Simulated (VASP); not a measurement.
# Ge (Fd-3m) in VASP: a series of runs

Aim: see how the results for Ge move with the level of theory and the settings. Levels: LDA, PBEsol, PBE. Tasks: single point.

All numbers are computed with VASP 6.6.1; they aren't measurements. Logs are shortened: lines on timing, memory, paths and dates and some standing lists are left out, and cuts for length are marked.

**Experimental background.**

From “Electronic and optical properties of SixGe1-x-ySny alloys lattice-matched to Ge”, 2021, arxiv:2109.02782, for a bulk crystal of Ge at 293 K: band gap 0.666 eV (indirect).

“Temperature-dependent photoluminescence in Ge: experiment and theory”, 2020, arxiv:2003.00143 reports, for a bulk crystal of Ge at 0 K: band gap 0.744 eV (indirect).

The runs below are set against these values where they give the same quantity.

## 1. The cell of the first run

It takes space group Fd-3m (No. 227, cubic). Conventional cell: a = 5.658 Å, b = 5.658 Å, c = 5.658 Å, α = 90.00°, β = 90.00°, γ = 90.00°. Ge (site symmetry -43m) has 4 Ge at 2.45 Å within 3.2 Å.

## 2. Single point, LDA

Input file INCAR:

```
SYSTEM = Ge
PREC = Accurate
ENCUT = 520
EDIFF = 1E-7
ISMEAR = -1
SIGMA = 0.05
LREAL = .FALSE.
LASPH = .TRUE.
NELM = 80
ALGO = Normal
ISIF = 2
LWAVE = .FALSE.
LCHARG = .FALSE.
GGA = CA
NBANDS = 21
```

Input file KPOINTS:

```
regular mesh
0
G
  10 10 10
  0 0 0
```

Input file POSCAR:

```
Ge
1.0
    0.0000000000      2.8287700000      2.8287700000
    2.8287700000      0.0000000000      2.8287700000
    2.8287700000      2.8287700000      0.0000000000
Ge
2
Direct
    0.5000000000      0.5000000000      0.5000000000
    0.7500000000      0.7500000000      0.7500000000
```

Potentials or basis: VASP PAW LDA potentials, release 64 (Ge_d).

On the command line:

```sh
cat potpaw_LDA.64/Ge_d/POTCAR > POTCAR
mpirun -np 1 vasp_std > vasp.out
```

OUTCAR:

```text
SYSTEM = Ge
   PREC = Accurate
   ENCUT = 520
   EDIFF = 1E-7
   ISMEAR = -1
   LREAL = .FALSE.
   LASPH = .TRUE.
   NELM = 80
   ISIF = 2
   GGA = CA

 ion  position               nearest neighbor table
   1  0.500  0.500  0.500-   2 2.45   2 2.45   2 2.45   2 2.45
   2  0.750  0.750  0.750-   1 2.45   1 2.45   1 2.45   1 2.45

  LATTYP: Found a face centered cubic cell.
 ALAT       =     5.6575400000

  Lattice vectors:

 A1 = (   0.0000000000,   2.8287700000,   2.8287700000)
 A2 = (   2.8287700000,   0.0000000000,   2.8287700000)
 A3 = (   2.8287700000,   2.8287700000,   0.0000000000)

Analysis of symmetry for initial positions (statically):
=====================================================================
 Subroutine PRICEL returns:
 Original cell was already a primitive cell.

 Routine SETGRP: Setting up the symmetry group for a
 face centered cubic supercell.

 Subroutine GETGRP returns: Found 48 space group operations
 (whereof 24 operations were pure point group operations)
 out of a pool of 48 trial point group operations.

The static configuration has the point symmetry T_d .
 The point group associated with its full space group is O_h .

Analysis of symmetry for dynamics (positions and initial velocities):
=====================================================================
 Subroutine PRICEL returns:
 Original cell was already a primitive cell.

 Routine SETGRP: Setting up the symmetry group for a
 face centered cubic supercell.

 Subroutine GETGRP returns: Found 48 space group operations
 (whereof 24 operations were pure point group operations)
 out of a pool of 48 trial point group operations.

The dynamic configuration has the point symmetry T_d .
 The point group associated with its full space group is O_h .

 Subroutine INISYM returns: Found 48 space group operations
 (whereof 24 operations are pure point group operations),
 and found     1 'primitive' translations

----------------------------------------------------------------------------------------

                                     Primitive cell

  volume of cell :      45.2713

  direct lattice vectors                    reciprocal lattice vectors
     0.000000000  2.828770000  2.828770000    -0.176755268  0.176755268  0.176755268
     2.828770000  0.000000000  2.828770000     0.176755268 -0.176755268  0.176755268
     2.828770000  2.828770000  0.000000000     0.176755268  0.176755268 -0.176755268

  length of vectors
     4.000484899  4.000484899  4.000484899     0.306149105  0.306149105  0.306149105

  position of ions in fractional coordinates (direct lattice)
     0.500000000  0.500000000  0.500000000
     0.750000000  0.750000000  0.750000000

  ion indices of the primitive-cell ions
   primitive index   ion index
                 1           1
                 2           2

----------------------------------------------------------------------------------------

 KPOINTS: regular mesh

Automatic generation of k-mesh.
 Grid dimensions read from file:
 generate k-points for:   10   10   10

 Generating k-lattice:

  Cartesian coordinates                     Fractional coordinates (reciprocal lattice)
    -0.017675527  0.017675527  0.017675527     0.100000000  0.000000000  0.000000000
     0.017675527 -0.017675527  0.017675527     0.000000000  0.100000000  0.000000000
     0.017675527  0.017675527 -0.017675527     0.000000000  0.000000000  0.100000000

  Length of vectors
     0.030614911  0.030614911  0.030614911

  Shift w.r.t. Gamma in fractional coordinates (k-lattice)
     0.000000000  0.000000000  0.000000000

 Subroutine IBZKPT returns following result:
 ===========================================

 Found     47 irreducible k-points:

 Following reciprocal coordinates:
            Coordinates               Weight
  0.000000  0.000000  0.000000      1.000000
  0.100000  0.000000  0.000000      8.000000
  0.200000  0.000000  0.000000      8.000000
  0.300000  0.000000  0.000000      8.000000
  0.400000  0.000000  0.000000      8.000000
  0.500000  0.000000  0.000000      4.000000
[... 16 lines left out ...]
  0.300000  0.300000  0.000000      6.000000
  0.400000  0.300000  0.000000     24.000000
 [... further k-points ...]
   k-points           NKPTS =     47   k-points in BZ     NKDIM =     47   number of bands    NBANDS=     21
   number of dos      NEDOS =    301   number of ions     NIONS =      2
   total plane-waves  NPLWV =  27000
   dimension x,y,z NGX =    30 NGY =   30 NGZ =   30
   dimension x,y,z NGXF=    60 NGYF=   60 NGZF=   60
   ions per type =               2
   NGX,Y,Z   is equivalent  to a cutoff of  12.47, 12.47, 12.47 a.u.
   NGXF,Y,Z  is equivalent  to a cutoff of  24.93, 24.93, 24.93 a.u.
 SYSTEM =  Ge
   PREC   = accura    normal or accurate (medium, high low for compatibility)
   ISTART =      0    job   : 0-new  1-cont  2-samecut
   ICHARG =      2    charge: 1-file 2-atom 10-const
   ISPIN  =      1    spin polarized calculation?
   LNONCOLLINEAR =      F non collinear calculations
   LSORBIT =      F    spin-orbit coupling
   LASPH  =      T    aspherical Exc in radial PAW
   ENCUT  =  520.0 eV  38.22 Ry    6.18 a.u.   7.44  7.44  7.44*2*pi/ulx,y,z
   NELM   =     80;   NELMIN=  2; NELMDL= -5     # of ELM steps
   EDIFF  = 0.1E-06   stopping-criterion for ELM
   LREAL  =      F    real-space projection
   EDIFFG = 0.1E-05   stopping-criterion for IOM
   NSW    =      0    number of steps for IOM
   IBRION =     -1    ionic relax: 0-MD 1-quasi-New 2-CG
   NFREE  =      0    steps in history (QN), initial steepest desc. (CG)
   ISIF   =      2    stress and relaxation
   ISYM   =      2    0-nonsym 1-usesym 2-fastsym
   POTIM  = 0.5000    time-step for ionic-motion
   TEBEG  =    0.0;   TEEND  =   0.0 temperature during run
   PSTRESS=    0.0 pullay stress
   NELECT =      28.0000    total number of electrons
   NUPDOWN=      -1.0000    fix difference up-down
   EMIN   =  10.00;   EMAX   =-10.00  energy-range for DOS
   EFERMI =   0.00;   METHOD = LEGACY
   ISMEAR =    -1;   SIGMA  =   0.05  broadening in eV -4-tet -1-fermi 0-gaus
   EFERMI_NEDOS =   21; number of points for ismear=-14 and -15
   IALGO  =     38    algorithm
   IMIX   =      4    mixing-type and parameters
     AMIX     =   0.40;   BMIX     =  1.00
     AMIX_MAG =   1.60;   BMIX_MAG =  1.00
  volume/ion in A,a.u.               =      22.64       152.75
  Fermi-wavevector in a.u.,A,eV,Ry     =   1.394825  2.635838 26.470653  1.945538
  Thomas-Fermi vector in A             =   2.518337
   LORBIT       =      0    0 simple, 1 ext, 2 COOP (PROOUT), +10 PAW based schemes
   GGA     = CA    functional components
   LHFCALC =     F    Hartree Fock is set to
   AEXX    =    0.0000 exact exchange contribution
   IVDW    =     0    specifies the selected vdW correction
   LEPSILON=     F    determine dielectric tensor
   LRPA    =     F    only Hartree local field effects (RPA)
 non-spin polarized calculation
  energy-cutoff  :      520.00
  volume of cell :       45.27
 maximum number of plane-waves:      1243
 NGX is ok and might be reduce to    30
   NGX = 15   NGY = 15   NGZ = 15

 number of electron      28.0000022 magnetization

 Free energy of the ion-electron system (eV)
  ---------------------------------------------------
  ext. energy  EPLUGINS =         0.00000000
  ---------------------------------------------------
  free energy    TOTEN  =       -10.38620673 eV

  energy without entropy =      -10.38548138  energy(sigma->0) =      -10.38584405

 E-fermi :   4.7147     XC(G=0): -10.2889

 val. band max:        4.5828913445   @ k =   0.0000   0.0000   0.0000
 cond. band min:       4.7249021711   @ k =   0.0000   0.0000   0.0000
 fundamental gap:      0.1420108266
 Fermi energy:         4.7147409491

 k-point     1 :       0.0000    0.0000    0.0000
  band No.  band energies     occupation
      1     -20.2145      2.00000
      2     -20.2145      2.00000
      3     -20.2145      2.00000
      4     -20.1778      2.00000
      5     -20.1778      2.00000
      6     -19.9671      2.00000
[... 13 lines left out ...]
     20      14.2747      0.00000
     21      14.2747      0.00000

 k-point     2 :       0.1000    0.0000    0.0000
  band No.  band energies     occupation
      1     -20.2203      2.00000
      2     -20.2203      2.00000
      3     -20.2129      2.00000
      4     -20.1699      2.00000
      5     -20.1699      2.00000
      6     -19.9760      2.00000
[... 13 lines left out ...]
     20      13.5156      0.00000
     21      13.5156      0.00000

 k-point     3 :       0.2000    0.0000    0.0000
  band No.  band energies     occupation
      1     -20.2291      2.00000
      2     -20.2291      2.00000
      3     -20.2085      2.00000
      4     -20.1557      2.00000
      5     -20.1557      2.00000
      6     -19.9880      2.00000
[... 13 lines left out ...]
     20      12.9975      0.00000
     21      12.9975      0.00000

 k-point     4 :       0.3000    0.0000    0.0000
  band No.  band energies     occupation
      1     -20.2353      2.00000
      2     -20.2353      2.00000
      3     -20.2030      2.00000
      4     -20.1440      2.00000
      5     -20.1440      2.00000
      6     -19.9966      2.00000
[... 13 lines left out ...]
     20      13.3658      0.00000
     21      13.3658      0.00000

 k-point     5 :       0.4000    0.0000    0.0000
  band No.  band energies     occupation
      1     -20.2382      2.00000
      2     -20.2382      2.00000
      3     -20.1985      2.00000
      4     -20.1377      2.00000
      5     -20.1377      2.00000
      6     -20.0008      2.00000
[... 13 lines left out ...]
     20      14.5900      0.00000
     21      14.5900      0.00000
[... 382 lines left out ...]
     20      13.9527      0.00000
     21      15.9951      0.00000

 k-point    22 :      -0.2000    0.2000    0.0000
  band No.  band energies     occupation
      1     -20.2440      2.00000
      2     -20.2437      2.00000
      3     -20.1873      2.00000
      4     -20.1453      2.00000
      5     -20.1222      2.00000
      6     -20.0214      2.00000
[... 13 lines left out ...]
     20      14.4338      0.00000
     21      15.0410      0.00000

 k-point    23 :       0.3000    0.3000    0.0000
  band No.  band energies     occupation
      1     -20.2379      2.00000
      2     -20.2379      2.00000
      3     -20.2148      2.00000
      4     -20.1298      2.00000
      5     -20.0883      2.00000
      6     -20.0769      2.00000
[... 13 lines left out ...]
     20      15.7556      0.00000
     21      15.8078      0.00000

 k-point    24 :       0.4000    0.3000    0.0000
  band No.  band energies     occupation
      1     -20.2482      2.00000
      2     -20.2425      2.00000
      3     -20.1983      2.00000
      4     -20.1147      2.00000
      5     -20.0945      2.00000
      6     -20.0711      2.00000
[... 13 lines left out ...]
     20      16.2193      0.00000
     21      16.5270      0.00000

 [... further k-points ...]
[... 5 lines left out ...]
  --------------------------------------------------------------------------------------
  -------------------------------------------------------------------------------------
  Total       -0.3129954     -0.3129954     -0.3129954      0.0000000      0.0000000      0.0000000
  in kB      -11.0770902    -11.0770902    -11.0770902      0.0000000      0.0000000      0.0000000
  external PRESSURE =     -11.0770902 kB  Pullay stress =       0.0000000 kB

 VOLUME and BASIS-vectors are now :
 -----------------------------------------------------------------------------
  energy-cutoff  :      520.00
  volume of cell :       45.27
      direct lattice vectors                 reciprocal lattice vectors
     0.000000000  2.828770000  2.828770000    -0.176755268  0.176755268  0.176755268
     2.828770000  0.000000000  2.828770000     0.176755268 -0.176755268  0.176755268
     2.828770000  2.828770000  0.000000000     0.176755268  0.176755268 -0.176755268

 POSITION                                       TOTAL-FORCE (eV/Angst)
 -----------------------------------------------------------------------------------
      2.82877      2.82877      2.82877         0.000000      0.000000      0.000000
      4.24315      4.24315      4.24315        -0.000000     -0.000000     -0.000000
 -----------------------------------------------------------------------------------
    total drift:                                0.000000     -0.000000      0.000000

  FREE ENERGIE OF THE ION-ELECTRON SYSTEM (eV)
  ---------------------------------------------------
  free  energy   TOTEN  =       -10.3862067272 eV

  energy  without entropy=      -10.3854813759  energy(sigma->0) =      -10.38584405
```

It took 14 s on 1 thread of Intel Xeon 6975P-C (Granite Rapids), shared host; peak memory 0.16 GiB.

What came out:

| Quantity | Value |
| --- | --- |
| Free energy | -10.3862 eV |
| Pressure | -1.1 GPa |
| Band gap on the k mesh | zero (filled and empty bands touch) |

Levels at points of the mesh, in eV from the Fermi level:
```tsv
k point	band 11	band 12	band 13	band 14	band 15	band 16	band 17	band 18
(0.00, 0.00, 0.00)	-12.79	-0.13	0.01	0.01	0.01	2.54	2.54	2.54
(0.50, 0.00, 0.00)	-10.71	-7.63	-1.39	-1.39	0.08	3.73	3.73	6.98
(0.50, 0.50, 0.00)	-8.91	-8.91	-3.07	-3.07	0.68	0.68	9.42	9.42
```

## 3. Single point, PBEsol

Input file INCAR:

```
PREC     = Accurate       # precision mode
ENCUT    = 520            # plane-wave cutoff, eV
EDIFF    = 1E-6           # SCF threshold, eV
ISMEAR   = -1             # smearing method
SIGMA    = 0.05           # smearing width, eV
LREAL    = False          # projectors in reciprocal space
LASPH    = True           # aspherical terms in the spheres
NELM     = 80             # most SCF steps
ALGO     = Normal         # electronic algorithm
ISIF     = 2              # what is computed and relaxed
LWAVE    = False          # write WAVECAR
LCHARG   = False          # write CHGCAR
GGA      = PS             # functional
NBANDS   = 21             # bands
```

Input file KPOINTS:

```
regular mesh
0
Gamma
  10 10 10
```

POSCAR is that of step 2.

Potentials or basis: VASP PAW PBE potentials, release 64 (Ge_d).

On the command line:

```sh
cat potpaw_PBE.64/Ge_d/POTCAR > POTCAR
mpirun -np 1 vasp_std > vasp.out
```

OUTCAR:

```text
PREC = Accurate
   ENCUT = 520
   EDIFF = 1E-6
   ISMEAR = -1
   LREAL = False
   LASPH = True
   NELM = 80
   ISIF = 2
   GGA = PS

 ion  position               nearest neighbor table
   1  0.500  0.500  0.500-   2 2.45   2 2.45   2 2.45   2 2.45
   2  0.750  0.750  0.750-   1 2.45   1 2.45   1 2.45   1 2.45

  LATTYP: Found a face centered cubic cell.
 ALAT       =     5.6575400000

  Lattice vectors:

 A1 = (   0.0000000000,   2.8287700000,   2.8287700000)
 A2 = (   2.8287700000,   0.0000000000,   2.8287700000)
 A3 = (   2.8287700000,   2.8287700000,   0.0000000000)

Analysis of symmetry for initial positions (statically):
=====================================================================
 Subroutine PRICEL returns:
 Original cell was already a primitive cell.

 Routine SETGRP: Setting up the symmetry group for a
 face centered cubic supercell.

 Subroutine GETGRP returns: Found 48 space group operations
 (whereof 24 operations were pure point group operations)
 out of a pool of 48 trial point group operations.

The static configuration has the point symmetry T_d .
[... 153 lines left out ...]
 number of electron      28.0000022 magnetization

 Free energy of the ion-electron system (eV)
  ---------------------------------------------------
  ext. energy  EPLUGINS =         0.00000000
  ---------------------------------------------------
  free energy    TOTEN  =        -9.87076843 eV

  energy without entropy =       -9.87016286  energy(sigma->0) =       -9.87046564

 E-fermi :   4.8865     XC(G=0): -10.1292

 val. band max:        4.8632645376   @ k =   0.0000   0.0000   0.0000
 cond. band min:       4.9862618093   @ k =   0.5000   0.0000   0.0000
 fundamental gap:      0.1229972718
 Fermi energy:         4.8864574712

 k-point     1 :       0.0000    0.0000    0.0000
  band No.  band energies     occupation
      1     -19.8988      2.00000
      2     -19.8988      2.00000
      3     -19.8988      2.00000
      4     -19.8622      2.00000
      5     -19.8622      2.00000
      6     -19.6500      2.00000
[... 565 lines left out ...]
     20      16.4010      0.00000
     21      16.6127      0.00000

 [... further k-points ...]
[... 5 lines left out ...]
  --------------------------------------------------------------------------------------
  -------------------------------------------------------------------------------------
  Total        0.0742804      0.0742804      0.0742804      0.0000000      0.0000000     -0.0000000
  in kB        2.6288269      2.6288269      2.6288269      0.0000000      0.0000000     -0.0000000
  external PRESSURE =       2.6288269 kB  Pullay stress =       0.0000000 kB

 VOLUME and BASIS-vectors are now :
 -----------------------------------------------------------------------------
  energy-cutoff  :      520.00
  volume of cell :       45.27
      direct lattice vectors                 reciprocal lattice vectors
     0.000000000  2.828770000  2.828770000    -0.176755268  0.176755268  0.176755268
     2.828770000  0.000000000  2.828770000     0.176755268 -0.176755268  0.176755268
     2.828770000  2.828770000  0.000000000     0.176755268  0.176755268 -0.176755268

 POSITION                                       TOTAL-FORCE (eV/Angst)
 -----------------------------------------------------------------------------------
      2.82877      2.82877      2.82877         0.000000      0.000000      0.000000
      4.24315      4.24315      4.24315        -0.000000     -0.000000     -0.000000
 -----------------------------------------------------------------------------------
    total drift:                                0.000000     -0.000000     -0.000000

  FREE ENERGIE OF THE ION-ELECTRON SYSTEM (eV)
  ---------------------------------------------------
  free  energy   TOTEN  =        -9.8707684266 eV

  energy  without entropy=       -9.8701628561  energy(sigma->0) =       -9.87046564
```

Wall time 15 s (1 thread of Intel Xeon 6975P-C (Granite Rapids), shared host); peak memory 0.18 GiB.

Results:

```
Free energy            : -9.8708 eV
Pressure               : 0.3 GPa
Band gap on the k mesh : zero (filled and empty bands touch)
```

Caveat: the PAW data sets were made with another functional, which shifts forces and pressure a little.

## 4. Single point, PBE

Input file INCAR:

```
PREC     = Accurate       # precision mode
ENCUT    = 520            # plane-wave cutoff, eV
EDIFF    = 1E-7           # SCF threshold, eV
ISMEAR   = -1             # smearing method
SIGMA    = 0.05           # smearing width, eV
LREAL    = F              # projectors in reciprocal space
LASPH    = T              # aspherical terms in the spheres
NELM     = 60             # most SCF steps
ALGO     = Normal         # electronic algorithm
ISIF     = 2              # what is computed and relaxed
LWAVE    = F              # write WAVECAR
LCHARG   = F              # write CHGCAR
GGA      = PE             # functional
NBANDS   = 21             # bands
```

Input file KPOINTS:

```
Automatic mesh
0
Gamma
  10 10 10
```

POSCAR is that of step 3.

On the command line:

```sh
cat potpaw_PBE.64/Ge_d/POTCAR > POTCAR
mpirun -np 1 vasp_std > vasp.out
```

It took 16 s on 1 thread of Intel Xeon 6975P-C (Granite Rapids), shared host; peak memory 0.18 GiB.

The run converged. Its results:

```yaml
Free_energy: -9.0067 eV
Pressure: 3.6 GPa
```

Levels at points of the mesh, in eV from the Fermi level:
```
           k point  band 10  band 11  band 12  band 13  band 14  band 15  band 16  band 17  band 18  band 19
(0.00, 0.00, 0.00)   -24.60   -12.82    -0.05    -0.05    -0.05    -0.01     2.51     2.51     2.51     6.38
(0.50, 0.00, 0.00)   -24.58   -10.73    -7.65    -1.45    -1.45     0.14     3.70     3.70     7.08    10.52
(0.50, 0.50, 0.00)   -24.56    -8.94    -8.94    -3.12    -3.12     0.71     0.71     9.47     9.47    11.56
```

(Part 1 of 2 ends here.)
